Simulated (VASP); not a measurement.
# CdTe in VASP: further runs, part 2 of 2

VASP 6.6.1.

## Step 4: Single point, PBE+D3(BJ) (layers slid over each other)

Input file INCAR:

```
PREC = Accurate ; ENCUT = 400
EDIFF = 1E-6 ; ISMEAR = 0
SIGMA = 0.05 ; LREAL = False
LASPH = True ; NELM = 120
ALGO = Normal ; ISIF = 2
LWAVE = False ; LCHARG = False
LDIPOL = True ; IDIPOL = 3
DIPOL = 0.5 0.5 0.390 ; GGA = PE
IVDW = 12 ; NBANDS = 26
GGA_COMPAT = False ; NELMDL = -8
```

Input file KPOINTS:

```
regular mesh
0
Gamma
  6 6 1
```

Input file POSCAR:

```
CdTe
1.0
    4.6795476115      0.0000000000      0.0000000000
   -2.3397738057      4.0526071098      0.0000000000
    0.0000000000      0.0000000000     18.5598975116
Cd Te
2 2
Direct
    0.3333333333      0.6666666667      0.2710116666
    0.8888888889      1.2222222222      0.5366353723
    0.6666666667      0.3333333333      0.2424582354
    1.2222222222      0.8888888889      0.5080819412
```

Potentials or basis: VASP PAW PBE potentials, release 64 (Cd, Te).

Run with:

```
> cat potpaw_PBE.64/Cd/POTCAR potpaw_PBE.64/Te/POTCAR > POTCAR
> mpirun -np 1 vasp_std > vasp.out
```

OUTCAR:

```text
PREC = Accurate
   ENCUT = 400
   EDIFF = 1E-6
   ISMEAR = 0
   LREAL = False
   LASPH = True
   NELM = 120
   ISIF = 2
   GGA = PE
   IVDW = 12
   NELMDL = -8
 IVDW          = 12

 ion  position               nearest neighbor table
   1  0.333  0.667  0.271-   3 2.75   3 2.75   3 2.75
   2  0.889  0.222  0.537-   4 2.75   4 2.75   4 2.75
   3  0.667  0.333  0.242-   1 2.75   1 2.75   1 2.75
   4  0.222  0.889  0.508-   2 2.75   2 2.75   2 2.75

  LATTYP: Found a hexagonal cell.
 ALAT       =     4.6795476115
 C/A-ratio  =     3.9661734536

  Lattice vectors:

 A1 = (   4.6795476115,   0.0000000000,   0.0000000000)
 A2 = (  -2.3397738057,   4.0526071098,   0.0000000000)
 A3 = (   0.0000000000,   0.0000000000,  18.5598975116)

Analysis of symmetry for initial positions (statically):
=====================================================================
 Subroutine PRICEL returns:
 Original cell was already a primitive cell.

 Routine SETGRP: Setting up the symmetry group for a
 hexagonal supercell.

 Subroutine GETGRP returns: Found  1 space group operations
 (whereof  1 operations were pure point group operations)
 out of a pool of 24 trial point group operations.

The static configuration has the point symmetry C_1 .

[... 170 lines left out ...]
  band No.  band energies     occupation
      1     -13.3202      2.00000
      2     -12.5174      2.00000
      3     -10.9687      2.00000
      4     -10.9683      2.00000
      5     -10.7052      2.00000
      6     -10.7048      2.00000
[... 569 lines left out ...]
     25       3.9313      0.00000
     26       4.2549      0.00000

------------------------ aborting loop because EDIFF is reached ----------------------------------------

 vacuum level on the upper side and lower side of the slab       (xc-potential included)        -0.944         0.539

 Edisp (eV)   -0.75785

 E8    (eV) :    -0.3471

  FORCE on cell =-STRESS in cart. coord.  units (eV):
  Direction    XX          YY          ZZ          XY          YZ          ZX
  --------------------------------------------------------------------------------------
  -------------------------------------------------------------------------------------
  Total      -0.24372    -0.21227    -0.89105     0.04094    -0.05706     0.02685
  in kB      -1.10941    -0.96623    -4.05601     0.18637    -0.25973     0.12221
  external pressure =       -2.04 kB  Pullay stress =        0.00 kB

 VOLUME and BASIS-vectors are now :
 -----------------------------------------------------------------------------
  energy-cutoff  :      400.00
  volume of cell :      351.98
      direct lattice vectors                 reciprocal lattice vectors
     4.679547612  0.000000000  0.000000000     0.213695870  0.123377368  0.000000000
    -2.339773806  4.052607110  0.000000000     0.000000000  0.246754737  0.000000000
     0.000000000  0.000000000 18.559897512     0.000000000  0.000000000  0.053879608

 POSITION                                       TOTAL-FORCE (eV/Angst)
 -----------------------------------------------------------------------------------
     -0.00000      2.70174      5.02995        -0.009069      0.007094      0.104269
      3.63965      0.90058      9.95990        -0.009521      0.006003     -0.031604
      2.33977      1.35087      4.50000         0.002182      0.005587      0.028901
     -1.03990      3.60232      9.42995         0.016407     -0.018683     -0.101566
 -----------------------------------------------------------------------------------
    total drift:                               -0.000778      0.000558      0.000500

  FREE ENERGIE OF THE ION-ELECTRON SYSTEM (eV)
  ---------------------------------------------------
  free  energy   TOTEN  =        -9.3971027256 eV

  energy  without entropy=       -9.3971027256  energy(sigma->0) =       -9.39710273

 vacuum level on the upper side and lower side of the slab         1.877         3.415
```

It took 6.6 min on 1 thread of AMD EPYC 7R13, shared host; peak memory 0.37 GiB.

What came out:

- Free energy: -9.3971 eV
- Largest force: 0.105 eV/Å
- Band gap on the k mesh: 0.50 eV
- Dispersion energy per atom: -0.189 eV

Forces in eV/Å, atoms in the order of the input:
```
Cd  -0.009  0.007  0.104
Cd  -0.010  0.006 -0.032
Te   0.002  0.006  0.029
Te   0.016 -0.019 -0.102
```

Caveat: the cell differs from its parent crystal (layers slid over each other); semilocal functionals underestimate gaps, and a narrow one can read as zero; spin-orbit coupling is left out, which moves the levels of the heavy elements.

## Step 5: Single point, PBE+D3(BJ) (layers slid over each other)

Input file INCAR:

```
PREC = Accurate ; ENCUT = 400
EDIFF = 1E-6 ; ISMEAR = 0
SIGMA = 0.05 ; LREAL = F
LASPH = T ; NELM = 120
ALGO = Normal ; ISIF = 2
LWAVE = F ; LCHARG = F
LDIPOL = T ; IDIPOL = 3
DIPOL = 0.5 0.5 0.390 ; GGA = PE
IVDW = 12 ; NBANDS = 26
GGA_COMPAT = F ; NELMDL = -8
```

Input file KPOINTS:

```
Automatic mesh
0
Gamma
  6 6 1
```

Input file POSCAR:

```
CdTe
1.0
    4.6795476115      0.0000000000      0.0000000000
   -2.3397738057      4.0526071098      0.0000000000
    0.0000000000      0.0000000000     18.5598975116
Cd Te
2 2
Direct
    0.3333333333      0.6666666667      0.2710116666
    0.1111111111      1.4444444444      0.5366353723
    0.6666666667      0.3333333333      0.2424582354
    0.4444444444      1.1111111111      0.5080819412
```

Potentials or basis: VASP PAW PBE potentials, release 64 (Cd, Te).

Run with:

```
> cat potpaw_PBE.64/Cd/POTCAR potpaw_PBE.64/Te/POTCAR > POTCAR
> mpirun -np 1 vasp_std > vasp.out
```

OUTCAR:

```text
PREC = Accurate
   ENCUT = 400
   EDIFF = 1E-6
   ISMEAR = 0
   LREAL = F
   LASPH = T
   NELM = 120
   ISIF = 2
   GGA = PE
   IVDW = 12
   NELMDL = -8
 IVDW          = 12

 ion  position               nearest neighbor table
   1  0.333  0.667  0.271-   3 2.75   3 2.75   3 2.75
   2  0.111  0.444  0.537-   4 2.75   4 2.75   4 2.75
   3  0.667  0.333  0.242-   1 2.75   1 2.75   1 2.75
   4  0.444  0.111  0.508-   2 2.75   2 2.75   2 2.75

  LATTYP: Found a hexagonal cell.
 ALAT       =     4.6795476115
 C/A-ratio  =     3.9661734536
[... 780 lines left out ...]
  --------------------------------------------------------------------------------------
  -------------------------------------------------------------------------------------
  Total      -0.25406    -0.27077    -0.71116     0.02510    -0.10394    -0.03335
  in kB      -1.15647    -1.23254    -3.23717     0.11426    -0.47312    -0.15182
  external pressure =       -1.88 kB  Pullay stress =        0.00 kB

 VOLUME and BASIS-vectors are now :
 -----------------------------------------------------------------------------
  energy-cutoff  :      400.00
  volume of cell :      351.98
      direct lattice vectors                 reciprocal lattice vectors
     4.679547612  0.000000000  0.000000000     0.213695870  0.123377368  0.000000000
    -2.339773806  4.052607110  0.000000000     0.000000000  0.246754737  0.000000000
     0.000000000  0.000000000 18.559897512     0.000000000  0.000000000  0.053879608

 POSITION                                       TOTAL-FORCE (eV/Angst)
 -----------------------------------------------------------------------------------
     -0.00000      2.70174      5.02995        -0.002123      0.006208      0.081328
     -0.51995      1.80116      9.95990        -0.003525      0.003507     -0.010006
      2.33977      1.35087      4.50000         0.008496      0.015780      0.014813
      1.81982      0.45029      9.42995        -0.002849     -0.025495     -0.086134
 -----------------------------------------------------------------------------------
    total drift:                               -0.000093      0.000586      0.000796

  FREE ENERGIE OF THE ION-ELECTRON SYSTEM (eV)
  ---------------------------------------------------
  free  energy   TOTEN  =        -9.3786289136 eV

  energy  without entropy=       -9.3786289136  energy(sigma->0) =       -9.37862891

 vacuum level on the upper side and lower side of the slab         1.944         3.423
```

Run time: 6.9 min. Hardware: 1 thread of AMD EPYC 7R13, shared host; peak memory 0.39 GiB.

What came out:

* Free energy: -9.3786 eV
* Largest force: 0.090 eV/Å
* Band gap on the k mesh: 0.55 eV
* Dispersion energy per atom: -0.190 eV

Forces in eV/Å, atoms in the order of the input:
```
Cd  -0.002  0.006  0.081
Cd  -0.004  0.004 -0.010
Te   0.008  0.016  0.015
Te  -0.003 -0.025 -0.086
```

Caveat: the cell differs from its parent crystal (layers slid over each other); semilocal functionals underestimate gaps, and a narrow one can read as zero; spin-orbit coupling is left out, which moves the levels of the heavy elements.

## Step 6: Single point, PBE+D3(BJ) (layers slid over each other)

Input file INCAR:

```
  PREC = Accurate
  ENCUT = 400
  EDIFF = 1E-6
  ISMEAR = 0
  SIGMA = 0.05
  LREAL = False
  LASPH = True
  NELM = 120
  ALGO = Normal
  ISIF = 2
  LWAVE = False
  LCHARG = False
  LDIPOL = True
  IDIPOL = 3
  DIPOL = 0.5 0.5 0.390
  GGA = PE
  IVDW = 12
  NBANDS = 26
  GGA_COMPAT = False
  NELMDL = -8
```

Input file KPOINTS:

```
regular mesh
0
Gamma
  6 6 1
```

Input file POSCAR:

```
CdTe
1.0
    4.6795476115      0.0000000000      0.0000000000
   -2.3397738057      4.0526071098      0.0000000000
    0.0000000000      0.0000000000     18.5598975116
Cd Te
2 2
Direct
    0.3333333333      0.6666666667      0.2710116666
    0.4444444444      1.1111111111      0.5366353723
    0.6666666667      0.3333333333      0.2424582354
    0.7777777778      0.7777777778      0.5080819412
```

Potentials or basis: VASP PAW PBE potentials, release 64 (Cd, Te).

Run with:

```
> cat potpaw_PBE.64/Cd/POTCAR potpaw_PBE.64/Te/POTCAR > POTCAR
> mpirun -np 1 vasp_std > vasp.out
```

It took 7.7 min on 1 thread of AMD EPYC 7R13, shared host; peak memory 0.38 GiB.

It converged, with:

```
Free energy                : -9.3904 eV
Largest force              : 0.095 eV/Å
Band gap on the k mesh     : 0.56 eV
Dispersion energy per atom : -0.190 eV
```

Forces on the atoms (eV/Å):
```
Cd   0.007  0.003  0.091
Cd   0.006  0.005 -0.028
Te   0.002 -0.011  0.031
Te  -0.016  0.002 -0.094
```

Levels at points of the mesh, in eV from the valence-band top:
| k point | band 14 | band 15 | band 16 | band 17 | band 18 | band 19 | band 20 | band 21 | band 22 | band 23 |
| --- | --- | --- | --- | --- | --- | --- | --- | --- | --- | --- |
| (0.00, 0.00, 0.00) | -1.30 | -0.75 | -0.74 | 0.00 | 0.00 | 0.56 | 1.29 | 3.36 | 4.60 | 4.63 |
| (0.50, 0.00, 0.00) | -3.69 | -1.82 | -1.14 | -1.08 | -0.32 | 1.77 | 2.51 | 2.87 | 3.66 | 5.48 |
| (0.00, 0.50, 0.00) | -3.69 | -1.83 | -1.12 | -1.07 | -0.35 | 1.77 | 2.58 | 2.83 | 3.65 | 5.52 |
| (0.50, 0.50, 0.00) | -3.69 | -1.83 | -1.13 | -1.06 | -0.35 | 1.76 | 2.54 | 2.89 | 3.64 | 5.48 |

Caveat: the cell differs from its parent crystal (layers slid over each other); semilocal functionals underestimate gaps, and a narrow one can read as zero; spin-orbit coupling is left out, which moves the levels of the heavy elements.

## Step 7: The runs side by side

```tsv
cell	gap on the mesh (eV)	largest force (eV/Å)
as given, atomic positions A	0.59	0.09
as given, atomic positions B	0.50	0.10
as given, atomic positions C	0.50	0.10
as given, atomic positions D	0.55	0.09
as given, atomic positions E	0.56	0.10
```

Alike in all rows: task single point; level PBE+D3(BJ); potentials or basis VASP PAW PBE potentials, release 64 (Cd, Te); no spin polarisation; k mesh 6 × 6 × 1; cutoff (eV) 400; smearing gaussian 0.05 eV.

Caveats: semilocal functionals underestimate gaps, and a narrow one can read as zero; spin-orbit coupling is left out, which moves the levels of the heavy elements.

Total energies depend on the potentials used, so only differences within one code and one set of settings carry meaning.
